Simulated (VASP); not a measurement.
Write the native input for VASP 6.6.1 that does the following.

* Task: single point
* Functional: PBE
* Potentials or basis: VASP PAW PBE potentials, release 64 (Re, N, I)
* Cutoff: 600 eV
* k mesh: 9 × 9 × 4
* Occupations: gaussian, width 0.051 eV
* Spin: no spin polarisation
* Dipole correction: no
* Further INCAR settings: ALGO = Normal; EDIFF = 1e-06; NBANDS = 28

The structure of ReIN lies in POSCAR:

```
ReIN
1.0
    3.8322760000      0.0000000000      0.0000000000
    0.0000000000      3.8322760000      0.0000000000
    0.0000000000      0.0000000000      8.4395140000
Re N I
2 2 2
Direct
    0.0000000000      0.5000000000      0.1350000000
    0.5000000000      0.0000000000      0.8650000000
    0.0000000000      0.0000000000      0.0000000000
    0.5000000000      0.5000000000      0.0000000000
    0.0000000000      0.5000000000      0.6600000000
    0.5000000000      0.0000000000      0.3400000000
```

One way to write it, as run:

INCAR

```
SYSTEM = ReIN
PREC = Accurate
ENCUT = 600
EDIFF = 1E-6
ISMEAR = 0
SIGMA = 0.051
LREAL = .FALSE.
LASPH = .TRUE.
NELM = 120
ALGO = Normal
ISIF = 2
LWAVE = .FALSE.
LCHARG = .FALSE.
GGA = PE
NBANDS = 28
GGA_COMPAT = .FALSE.
```

KPOINTS

```
Automatic mesh
0
G
  9 9 4
  0 0 0
```

Potentials or basis: VASP PAW PBE potentials, release 64 (Re, N, I).

Command:

```bash
$ cat potpaw_PBE.64/Re/POTCAR potpaw_PBE.64/N/POTCAR potpaw_PBE.64/I/POTCAR > POTCAR
$ mpirun -np 1 vasp_std > vasp.out
```

It gave:

```
Pressure               : -19.8 GPa
Largest force          : 3.538 eV/Å
Band gap on the k mesh : zero (bands 19 and 20 overlap by 0.65 eV)
```

Caveat: the stress differs along the axes, from -23 to -12 GPa; spin-orbit coupling is left out, which moves the levels of the heavy elements; forces of over 1 eV/Å act on the atoms, so gaps and moduli don't describe the material at rest.

It took 2.7 min on 1 thread of Intel Xeon 8481C, on a shared host, peak memory 0.37 GiB.
